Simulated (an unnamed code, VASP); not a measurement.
# AlGaN2: VASP beside the unnamed code

```xyz
4
Lattice="3.2294 0.0000 0.0000 0.0000 3.2294 0.0000 0.0000 0.0000 4.1846" Properties=species:S:1:pos:R:3 pbc="T T T"
Al    1.6147    1.6147    2.0923
Ga    0.0000    0.0000    0.0000
N     1.6147    0.0000    3.0894
N     0.0000    1.6147    1.0953
```

Alike in both runs: task single point; functional r2SCAN; k mesh 8 × 8 × 6; occupations gaussian, width 0.05 eV; no spin polarisation.

|  | VASP | unnamed code |
| --- | --- | --- |
| version | VASP 6.6.1 | unnamed code |
| potentials or method | VASP PAW PBE potentials, release 64 (Al, Ga_d, N_h) | scalar-relativistic, plane waves, PAW |
| plane-wave cutoff (eV) | 1460 | 500 |
| valence electrons in the cell | 26 | 26 |

|  | VASP | unnamed code | unnamed code less VASP |
| --- | --- | --- | --- |
| gap on the k mesh at the Fermi level (eV) | 3.34 | 3.33 | -0.010 |
| least direct gap on the mesh (eV) | 3.34 | 3.33 | -0.010 |
| pressure (GPa) | -0.8 | -1.0 | -0.24 |
| traceless stress, the component that is largest in VASP (GPa) | 6.24 | 6.22 | -0.021 |
| rms of the force components (eV/Å) | 0.058 | 0.024 | -0.0346 |

VASP's potentials were made for PBE, not for r2SCAN. Atom by atom the forces differ by 0.035 eV/Å (rms over components). With one functional, cell and mesh, what is left measures potentials, basis and numerics.

Time and hardware:

- unnamed code: 4.5 s of wall time on 1 thread of an Intel Xeon 6975P-C (Granite Rapids), started by `dft run input.yaml --threads 1 --pin off --max-ram 2560MiB --backend cpu --events-out ev --progress --plain --runs-dir out`.

Each time is that of a single run on a shared host, so it is rough. A run may also have computed things that aren't shown. The unnamed code was a development build.
